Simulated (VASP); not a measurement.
# TiSi in VASP: relaxation of cell and atoms with PBE

Aim: the relaxation of cell and atoms of TiSi with PBE.

Program: VASP 6.6.1. These are calculated values, not measurements. Logs are shortened: lines on timing, memory, paths and dates and some standing lists are left out, and cuts for length are marked.

### Step 1. The cell of the first run

The typed cell holds 16 atoms: a = 6.447 Å, b = 6.641 Å, c = 7.331 Å, α = 96.42°, β = 111.43°, γ = 115.84°.

### Step 2. Relaxation of cell and atoms, PBE

INCAR reads:

```
PREC = Accurate
ENCUT = 600
EDIFF = 1E-6
ISMEAR = 0
SIGMA = 0.1
LREAL = Auto
LASPH = True
NELM = 100
ALGO = Normal
ISIF = 3
LWAVE = False
LCHARG = False
GGA = PE
IBRION = 2
NSW = 45
EDIFFG = -0.04
ISYM = 0
```

KPOINTS reads:

```
Automatic mesh
0
Gamma
  4 4 3
```

POSCAR reads:

```
TiSi
1.0
   -4.2014240336      3.3941679128     -3.5209815834
    4.3689536760      3.5567460841      3.5160301124
    4.9267437905     -3.3892164417     -4.2413498693
Si Ti
8 8
Direct
    0.6029352737      0.0387610259      0.7365068455
    0.4377119204      0.6605711480      0.7906272901
    0.9289530742      0.5845570329      0.1997891284
    0.9594430693      0.9868665529      0.3410468908
    0.6645183977      0.3855901298      0.4082661882
    0.6949997430      0.7878634218      0.5495553970
    0.0210290707      0.3336783712      0.0127995237
    0.1862262607      0.7118547135      0.9586657360
    0.1121249933      0.7932813502      0.6103673211
    0.9897133870      0.2767564332      0.6506612593
    0.6662608419      0.4420703887      0.7702074284
    0.2398977074      0.4144156965      0.3944194792
    0.9576551004      0.9303468802      0.9791035274
    0.3840399100      0.9580503179      0.3548896035
    0.6342240965      0.0956710057      0.0986487081
    0.5118453278      0.5791839068      0.1389389565
```

Potentials or basis: VASP PAW PBE potentials, release 64 (Si, Ti_sv).

On the command line:

```sh
> cat potpaw_PBE.64/Si/POTCAR potpaw_PBE.64/Ti_sv/POTCAR > POTCAR
> mpirun -np 1 vasp_std > vasp.out
```

OUTCAR:

```text
PREC = Accurate
   ENCUT = 600
   EDIFF = 1E-6
   ISMEAR = 0
   LREAL = Auto
   LASPH = True
   NELM = 100
   ISIF = 3
   GGA = PE
   IBRION = 2
   NSW = 45
   EDIFFG = -0.04
   ISYM = 0

 ion  position               nearest neighbor table
   1  0.603  0.039  0.737-   7 2.39   2 2.41   6 2.44  11 2.50  14 2.50  15 2.56   9 2.56  10 2.65
                            13 2.77
   2  0.438  0.661  0.791-   1 2.41   8 2.47  11 2.51  16 2.59  10 2.59   9 2.60  12 2.67  13 2.68
                             6 2.80  15 2.88
   3  0.929  0.585  0.200-   7 2.44  16 2.54  14 2.58   4 2.65   5 2.72   9 2.72  12 2.75  11 2.78
                            15 2.78   8 2.80  13 2.93
   4  0.959  0.987  0.341-  12 2.50   9 2.60  13 2.63  15 2.64  16 2.65   3 2.65  10 2.70   6 2.72
                            14 2.79
   5  0.665  0.386  0.408-  14 2.50  16 2.60  11 2.63  10 2.64   9 2.65   6 2.65  15 2.70   3 2.72
                            12 2.79
   6  0.695  0.788  0.550-   1 2.44   9 2.54  12 2.58   5 2.65   4 2.72  16 2.72  14 2.75  13 2.78
                            10 2.78   2 2.80  11 2.93
   7  0.021  0.334  0.013-   1 2.39   8 2.41   3 2.44  13 2.50  12 2.50  10 2.56  16 2.56  15 2.65
                            11 2.77
   8  0.186  0.712  0.959-   7 2.41   2 2.47  13 2.51   9 2.59  15 2.59  16 2.60  14 2.67  11 2.68
                             3 2.80  10 2.88
   9  0.112  0.793  0.610-   6 2.54   1 2.56   8 2.59   4 2.60   2 2.60   5 2.65   3 2.72
  10  0.990  0.277  0.651-   7 2.56   2 2.59   5 2.64   1 2.65   4 2.70   6 2.78  12 2.88   8 2.88

  11  0.666  0.442  0.770-   1 2.50   2 2.51   5 2.63   8 2.68   7 2.77   3 2.78  13 2.80   6 2.93

  12  0.240  0.414  0.394-   7 2.50   4 2.50   6 2.58   2 2.67   3 2.75   5 2.79  10 2.88
  13  0.958  0.930  0.979-   7 2.50   8 2.51   4 2.63   2 2.68   1 2.77   6 2.78  11 2.80   3 2.93

  14  0.384  0.958  0.355-   1 2.50   5 2.50   3 2.58   8 2.67   6 2.75   4 2.79  15 2.88
  15  0.634  0.096  0.099-   1 2.56   8 2.59   4 2.64   7 2.65   5 2.70   3 2.78  14 2.88   2 2.88

  16  0.512  0.579  0.139-   3 2.54   7 2.56   2 2.59   5 2.60   8 2.60   4 2.65   6 2.72

IMPORTANT INFORMATION: All symmetrisations will be switched off!
NOSYMM: (Re-)initialisation of all symmetry stuff for point group C_1.

----------------------------------------------------------------------------------------

                                     Primitive cell

  volume of cell :     248.8392

  direct lattice vectors                    reciprocal lattice vectors
    -4.201424034  3.394167913 -3.520981583    -0.012734397  0.144080342 -0.129925282
     4.368953676  3.556746084  3.516030112     0.105808167  0.141322910  0.009976965
     4.926743790 -3.389216442 -4.241349869     0.098285285 -0.002454083 -0.119644967

  length of vectors
     6.447453066  6.640833282  7.331346478     0.194427078  0.176824979  0.154857799

  position of ions in fractional coordinates (direct lattice)
     0.602935274  0.038761026  0.736506846
     0.437711920  0.660571148  0.790627290
     0.928953074  0.584557033  0.199789128
     0.959443069  0.986866553  0.341046891
     0.664518398  0.385590130  0.408266188
     0.694999743  0.787863422  0.549555397
[... 8 lines left out ...]
     0.634224096  0.095671006  0.098648708
     0.511845328  0.579183907  0.138938956

  ion indices of the primitive-cell ions
   primitive index   ion index
                 1           1
                 2           2
                 3           3
                 4           4
                 5           5
                 6           6
[... 8 lines left out ...]
                15          15
                16          16

----------------------------------------------------------------------------------------

 KPOINTS: Automatic mesh

Automatic generation of k-mesh.
 Grid dimensions read from file:
 generate k-points for:    4    4    3

 Generating k-lattice:

  Cartesian coordinates                     Fractional coordinates (reciprocal lattice)
    -0.003183599  0.036020086 -0.032481320     0.250000000  0.000000000  0.000000000
     0.026452042  0.035330728  0.002494241    -0.000000000  0.250000000 -0.000000000
     0.032761762 -0.000818028 -0.039881656     0.000000000  0.000000000  0.333333333

  Length of vectors
     0.048606770  0.044206245  0.051619266

  Shift w.r.t. Gamma in fractional coordinates (k-lattice)
     0.000000000  0.000000000  0.000000000

 Subroutine IBZKPT returns following result:
 ===========================================

 Found     26 irreducible k-points:

 Following reciprocal coordinates:
            Coordinates               Weight
  0.000000  0.000000  0.000000      1.000000
  0.250000  0.000000 -0.000000      2.000000
  0.500000  0.000000 -0.000000      1.000000
 -0.000000  0.250000  0.000000      2.000000
  0.250000  0.250000  0.000000      2.000000
  0.500000  0.250000 -0.000000      2.000000
[... 16 lines left out ...]
  0.000000 -0.250000  0.333333      2.000000
  0.250000 -0.250000  0.333333      2.000000
 [... further k-points ...]
   k-points           NKPTS =     26   k-points in BZ     NKDIM =     26   number of bands    NBANDS=     76
   number of dos      NEDOS =    301   number of ions     NIONS =     16
   total plane-waves  NPLWV = 174960
   dimension x,y,z NGX =    54 NGY =   54 NGZ =   60
   dimension x,y,z NGXF=   108 NGYF=  108 NGZF=  120
   ions per type =               8   8
   NGX,Y,Z   is equivalent  to a cutoff of  13.92, 13.52, 13.61 a.u.
   NGXF,Y,Z  is equivalent  to a cutoff of  27.85, 27.04, 27.21 a.u.
 SYSTEM =  unknown system
   PREC   = accura    normal or accurate (medium, high low for compatibility)
   ISTART =      0    job   : 0-new  1-cont  2-samecut
   ICHARG =      2    charge: 1-file 2-atom 10-const
   ISPIN  =      1    spin polarized calculation?
   LNONCOLLINEAR =      F non collinear calculations
   LSORBIT =      F    spin-orbit coupling
   LASPH  =      T    aspherical Exc in radial PAW
   ENCUT  =  600.0 eV  44.10 Ry    6.64 a.u.  12.88 13.26 14.64*2*pi/ulx,y,z
   NELM   =    100;   NELMIN=  2; NELMDL= -5     # of ELM steps
   EDIFF  = 0.1E-05   stopping-criterion for ELM
   LREAL  =      T    real-space projection
   EDIFFG = -.4E-01   stopping-criterion for IOM
   NSW    =     45    number of steps for IOM
   IBRION =      2    ionic relax: 0-MD 1-quasi-New 2-CG
   NFREE  =      1    steps in history (QN), initial steepest desc. (CG)
   ISIF   =      3    stress and relaxation
   ISYM   =      0    0-nonsym 1-usesym 2-fastsym
   POTIM  = 0.5000    time-step for ionic-motion
   TEBEG  =    0.0;   TEEND  =   0.0 temperature during run
   PSTRESS=    0.0 pullay stress
   NELECT =     128.0000    total number of electrons
   NUPDOWN=      -1.0000    fix difference up-down
   EMIN   =  10.00;   EMAX   =-10.00  energy-range for DOS
   EFERMI =   0.00;   METHOD = LEGACY
   ISMEAR =     0;   SIGMA  =   0.10  broadening in eV -4-tet -1-fermi 0-gaus
   EFERMI_NEDOS =   21; number of points for ismear=-14 and -15
   IALGO  =     38    algorithm
   IMIX   =      4    mixing-type and parameters
     AMIX     =   0.40;   BMIX     =  1.00
     AMIX_MAG =   1.60;   BMIX_MAG =  1.00
  volume/ion in A,a.u.               =      15.55       104.95
  Fermi-wavevector in a.u.,A,eV,Ry     =   1.311712  2.478777 23.410031  1.720589
  Thomas-Fermi vector in A             =   2.442155
   LORBIT       =      0    0 simple, 1 ext, 2 COOP (PROOUT), +10 PAW based schemes
   GGA     = PE    functional components
   LHFCALC =     F    Hartree Fock is set to
   AEXX    =    0.0000 exact exchange contribution
   IVDW    =     0    specifies the selected vdW correction
   LEPSILON=     F    determine dielectric tensor
   LRPA    =     F    only Hartree local field effects (RPA)
 conjugate gradient relaxation of ions
 non-spin polarized calculation
 Gauss-broadening in eV      SIGMA  =   0.10
  energy-cutoff  :      600.00
  volume of cell :      248.84
 maximum number of plane-waves:      8346
 NGX is ok and might be reduce to    54
   NGX = 25   NGY = 27   NGZ = 29

--------------------------------------- Ionic step        1  -------------------------------------------

 number of electron     128.0000000 magnetization

 Free energy of the ion-electron system (eV)
  ---------------------------------------------------
  ext. energy  EPLUGINS =         0.00000000
  ---------------------------------------------------
  free energy    TOTEN  =      -114.58640261 eV

  energy without entropy =     -114.54014661  energy(sigma->0) =     -114.56327461

------------------------ aborting loop because EDIFF is reached ----------------------------------------

  FORCE on cell =-STRESS in cart. coord.  units (eV):
  Direction    XX          YY          ZZ          XY          YZ          ZX
  --------------------------------------------------------------------------------------
  -------------------------------------------------------------------------------------
  Total        0.0420912     -0.4302541      0.6077968     -0.2015897      0.1063289      1.0250271
  in kB        0.2710089     -2.7702361      3.9133631     -1.2979564      0.6846096      6.5997439
  external PRESSURE =       0.4713786 kB  Pullay stress =       0.0000000 kB
[... 131 lines left out ...]
  FREE ENERGIE OF THE ION-ELECTRON SYSTEM (eV)
  ---------------------------------------------------
  free  energy   TOTEN  =      -114.5976054131 eV

  energy  without entropy=     -114.5526889850  energy(sigma->0) =     -114.57514720

[... ionic steps 4 to 7 ...]

--------------------------------------- Ionic step        8  -------------------------------------------

 number of electron     128.0000000 magnetization

------------------------ aborting loop because EDIFF is reached ----------------------------------------

  FORCE on cell =-STRESS in cart. coord.  units (eV):
  Direction    XX          YY          ZZ          XY          YZ          ZX
  --------------------------------------------------------------------------------------
  -------------------------------------------------------------------------------------
  Total       -0.1055834     -0.0501988     -0.0798349     -0.0213258      0.0503937      0.0520121
  in kB       -0.6802104     -0.3234011     -0.5143284     -0.1373893      0.3246564      0.3350831
  external PRESSURE =      -0.5059800 kB  Pullay stress =       0.0000000 kB
[... 85 lines left out ...]
  energy  without entropy=     -114.5613516677  energy(sigma->0) =     -114.58373050

--------------------------------------- Ionic step       10  -------------------------------------------

 number of electron     128.0000001 magnetization

 Free energy of the ion-electron system (eV)
  ---------------------------------------------------
  ext. energy  EPLUGINS =         0.00000000
  ---------------------------------------------------
  free energy    TOTEN  =      -114.60666108 eV

  energy without entropy =     -114.56173750  energy(sigma->0) =     -114.58419929

 E-fermi :   9.1579     XC(G=0): -11.3663

 val. band max:        9.1519490542   @ k =   0.5000   0.0000  -0.0000
 cond. band min:       9.1753274807   @ k =   0.2500  -0.2500   0.3333
 fundamental gap:      0.0233784265
 Fermi energy:         9.1579046091

 k-point     1 :       0.0000    0.0000    0.0000
  band No.  band energies     occupation
      1     -47.7422      2.00000
      2     -47.7393      2.00000
      3     -47.6290      2.00000
      4     -47.5979      2.00000
      5     -47.5592      2.00000
      6     -47.5570      2.00000
[... 1885 lines left out ...]
     75      10.6061      0.00000
     76      10.7955      0.00000

 [... further k-points ...]

------------------------ aborting loop because EDIFF is reached ----------------------------------------

  FORCE on cell =-STRESS in cart. coord.  units (eV):
  Direction    XX          YY          ZZ          XY          YZ          ZX
  --------------------------------------------------------------------------------------
  -------------------------------------------------------------------------------------
  Total        0.0496575      0.0575161      0.0061436     -0.0480203      0.0127953     -0.0238141
  in kB        0.3200644      0.3707169      0.0395982     -0.3095119      0.0824711     -0.1534922
  external PRESSURE =       0.2434598 kB  Pullay stress =       0.0000000 kB
[... 31 lines left out ...]
  FREE ENERGIE OF THE ION-ELECTRON SYSTEM (eV)
  ---------------------------------------------------
  free  energy   TOTEN  =      -114.6066610779 eV

  energy  without entropy=     -114.5617375038  energy(sigma->0) =     -114.58419929

 reached required accuracy - stopping structural energy minimisation
```

Run time: 2.1 h. Hardware: 1 thread of AMD EPYC 7R13 (Zen 3), shared host; peak memory 0.63 GiB.

What came out:

- Free energy: -114.6067 eV
- Relaxed volume: 15.54 Å³/atom
- Relaxed cell: a = 6.462 Å, b = 6.656 Å, c = 7.332 Å, α = 96.56°, β = 111.46°, γ = 116.21°
- Space group after relaxing (to 0.1 Å): P-1 (No. 2)
- Energy gained by relaxing: 1.3 meV/atom
- Ionic steps: 10
- Pressure after relaxing: 0.0 GPa
- Largest force after relaxing: 0.026 eV/Å
- Band gap on the k mesh: zero (bands 64 and 65 overlap by 0.09 eV)

Forces on the atoms (eV/Å):
```
Si  -0.015 -0.010  0.006
Si   0.008 -0.007 -0.012
Si   0.006  0.000  0.022
Si   0.015  0.005 -0.021
Si  -0.016 -0.008  0.019
Si  -0.004  0.002 -0.023
Si   0.014  0.013 -0.007
Si  -0.008  0.007  0.012
Ti  -0.006 -0.004 -0.005
Ti  -0.005  0.009  0.022
Ti  -0.004 -0.014 -0.002
Ti   0.010 -0.016  0.004
Ti   0.004  0.012  0.004
Ti  -0.010  0.016 -0.003
Ti   0.004 -0.010 -0.022
Ti   0.006  0.004  0.005
```

The path:
```tsv
step	energy change (eV)	largest force (eV/Å)	pressure (GPa)	volume (Å³)
1	0.0000	0.1595	0.05	248.84
2	-0.0107	0.1128	-0.09	249.00
3	-0.0112	0.1064	-0.12	249.04
4	-0.0143	0.0851	0.04	248.65
5	-0.0155	0.0680	0.31	248.07
6	-0.0172	0.0630	0.12	248.43
7	-0.0177	0.0694	-0.07	248.76
8	-0.0190	0.0452	-0.05	248.69
9	-0.0197	0.0455	0.01	248.59
10	-0.0203	0.0261	0.02	248.58
```

Final structure:
```yaml
crystal:
  lattice:
    - [-4.22337, 3.38439, -3.53087]
    - [4.37550, 3.54772, 3.54642]
    - [4.92074, -3.40332, -4.23843]
  atoms:
    - { symbol: Si, position: [0.60306, 0.03787, 0.73640] }
    - { symbol: Si, position: [0.43936, 0.66174, 0.79187] }
    - { symbol: Si, position: [0.92485, 0.58331, 0.19840] }
    - { symbol: Si, position: [0.96405, 0.98837, 0.34263] }
    - { symbol: Si, position: [0.65983, 0.38412, 0.40665] }
    - { symbol: Si, position: [0.69910, 0.78915, 0.55077] }
    - { symbol: Si, position: [0.02090, 0.33450, 0.01297] }
    - { symbol: Si, position: [0.18462, 0.71068, 0.95748] }
    - { symbol: Ti, position: [0.11218, 0.79286, 0.61086] }
    - { symbol: Ti, position: [0.99046, 0.27527, 0.65080] }
    - { symbol: Ti, position: [0.66260, 0.44074, 0.76921] }
    - { symbol: Ti, position: [0.23735, 0.41970, 0.39513] }
    - { symbol: Ti, position: [0.96136, 0.93166, 0.98008] }
    - { symbol: Ti, position: [0.38662, 0.95275, 0.35423] }
    - { symbol: Ti, position: [0.63345, 0.09722, 0.09853] }
    - { symbol: Ti, position: [0.51181, 0.57959, 0.13848] }
```

Levels at points of the mesh, in eV from the Fermi level:
```csv
k point,band 62,band 63,band 64,band 65,band 66,band 67
"(0.00, 0.00, 0.00)",-0.54,-0.39,-0.15,0.05,0.15,0.32
"(0.50, 0.00, 0.00)",-0.54,-0.25,-0.01,0.10,0.34,0.55
"(0.00, 0.50, 0.00)",-0.80,-0.30,-0.12,0.30,0.45,0.68
"(0.50, 0.50, 0.00)",-0.55,-0.52,-0.18,0.31,0.39,0.50
```
